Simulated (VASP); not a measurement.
VO2, 6 atoms in the cell. The structure is tetragonal, space group P4_2/mnm (No. 136). Conventional cell: a = 4.507 Å, b = 4.507 Å, c = 3.044 Å, α = 90.00°, β = 90.00°, γ = 90.00°. V (site symmetry mmm) has 6 O at 1.91 to 1.99 Å within 2.5 Å. Within 2.6 Å of O (site symmetry m2m) lie 3 V at 1.91 to 1.99 Å and 1 O at 2.55 Å. 

| Property | Result |
| --- | --- |
| Program | VASP 6.6.1 |
| Task | single point |
| Functional | revPBE |
| Dispersion | D3(BJ) |
| Potentials or basis | VASP PAW PBE potentials, release 64 (V_sv, O) |
| Cutoff | 600 eV |
| k mesh | 6 × 6 × 9 |
| Occupations | fermi-dirac, width 0.05 eV |
| Spin | collinear spin, ferromagnetic start |
| Starting moments | [2.0, 2.0, 0.0, 0.0, 0.0, 0.0] μB |
| Dipole correction | no |
| Further INCAR settings | ALGO = Normal; EDIFF = 1e-06; NBANDS = 38 |

Potentials or basis: VASP PAW PBE potentials, release 64 (V_sv, O).

Command:

```console
$ cat potpaw_PBE.64/V_sv/POTCAR potpaw_PBE.64/O/POTCAR > POTCAR
$ mpirun -np 1 vasp_std > vasp.out
```

Hardware: 1 thread of Intel(R) Xeon(R) 6975P-C (Granite Rapids), on a shared host.

Question: How long does it take, and how much memory?

Answer: Run time: 94 s on 1 thread of Intel(R) Xeon(R) 6975P-C (Granite Rapids), with other jobs on the host, peak memory 0.34 GiB. Counts: scf iterations 19, k points 50.
